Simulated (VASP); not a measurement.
Here is a VASP 6.6.1 calculation.

INCAR

```
PREC     = Accurate       # precision mode
ENCUT    = 500            # plane-wave cutoff, eV
EDIFF    = 1E-6           # SCF threshold, eV
ISMEAR   = 0              # smearing method
SIGMA    = 0.1            # smearing width, eV
LREAL    = F              # projectors in reciprocal space
LASPH    = T              # aspherical terms in the spheres
NELM     = 120            # most SCF steps
ALGO     = Normal         # electronic algorithm
ISIF     = 2              # what is computed and relaxed
LWAVE    = F              # write WAVECAR
LCHARG   = F              # write CHGCAR
GGA      = PE             # functional
NBANDS   = 47             # bands
GGA_COMPAT= F
```

Contents of KPOINTS:

```
regular mesh
0
Gamma
  4 4 6
```

Contents of POSCAR:

```
ZnGa2
1.0
    5.3071171704      0.0000000000      0.0000000000
    0.0000000000      5.4687120842      0.0000000000
    0.0000000000      0.0000000000      3.5720980955
Zn Ga
2 4
Direct
    0.5000000000      0.5000000000      0.5000000000
    0.0000000000      0.0000000000      0.0000000000
    0.2250000000      0.8250000000      0.5000000000
    0.7250000000      0.6750000000      0.0000000000
    0.7750000000      0.1750000000      0.5000000000
    0.2750000000      0.3250000000      0.0000000000
```

Potentials or basis: VASP PAW PBE potentials, release 64 (Zn, Ga_d).

Run with:

```sh
$ cat potpaw_PBE.64/Zn/POTCAR potpaw_PBE.64/Ga_d/POTCAR > POTCAR
$ mpirun -np 1 vasp_std > vasp.out
```

Q: What does it give for the largest force?

A: 0.512 eV/Å.

Q: Estimate the pressure.

A: 17.5 GPa.

Q: What does it give for the band gap on the k mesh?

A: Zero (bands 38 and 39 overlap by 2.95 eV).

Forces on the atoms (eV/Å):
```
Zn   0.000  0.000  0.000
Zn   0.000  0.000  0.000
Ga   0.510 -0.044  0.000
Ga   0.510  0.044  0.000
Ga  -0.510  0.044  0.000
Ga  -0.510 -0.044  0.000
```

Caveat: the cell stands under pressure.

Run time: the PBE single point behind this (6 atoms in its input) took 2.4 min (wall time) on one MPI rank of Intel Xeon 8481C. The host was shared, so the time is rough.
